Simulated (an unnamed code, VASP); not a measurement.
# Two plane-wave programs on LaHfSb3

```
La Hf Sb
1.0
     5.83480    0.00000    0.00000
     0.00000    5.83480    0.00000
     0.00000    0.00000    5.83480
La Hf Sb
1 1 3
Direct
  0.50000 0.50000 0.50000
  0.00000 0.00000 0.00000
  0.00000 0.50000 0.50000
  0.50000 0.00000 0.50000
  0.50000 0.50000 0.00000
```

Change from the starting cell: species swapped into the CeBPd3 type (Pm-3m, No. 221).

Alike in both runs: task relaxation of cell and atoms; functional PBE; k mesh 6 × 6 × 6; occupations gaussian, width 0.1 eV; no spin polarisation.

|  | VASP | unnamed code |
| --- | --- | --- |
| version | VASP 6.6.1 | unnamed code |
| potentials or method | VASP PAW PBE potentials, release 64 (La, Hf_pv, Sb) | scalar-relativistic, plane waves, PAW |
| plane-wave cutoff (eV) | 600 | 420 |
| valence electrons in the cell | 36 | 82 |

The unnamed code gave:

| Item | Value |
| --- | --- |
| gap on the k mesh at the Fermi level, each at its own relaxed structure (eV) | none |
| relaxed volume (Å³/atom) | 40.22 |
| relaxed length of the cell vector where the two differ most in proportion (Å) | 5.859 |

Task: Estimate VASP's values.

Result: gap on the k mesh at the Fermi level, each at its own relaxed structure (eV): none; relaxed volume (Å³/atom): 40.16; relaxed length of the cell vector where the two differ most in proportion (Å): 5.856.

A gap of «none» marks a metal or a gap that the smearing closes. VASP's potentials hold 36 valence electrons a cell and the unnamed code's 82, so a difference there can come from the potentials and not from the codes.

Neither program's run includes spin-orbit coupling.

Run times:

- unnamed code: 62 s of wall time on 1 thread of an Arm Neoverse V1, started by `dft run input.yaml --threads 1 --pin off --max-ram 2048MiB --backend cpu --events-out ev --progress --plain --runs-dir out`.

Each run was timed once on a shared host, so it is rough. The unnamed code's time covers its whole relaxation, of 4 steps. The unnamed code was a development build.
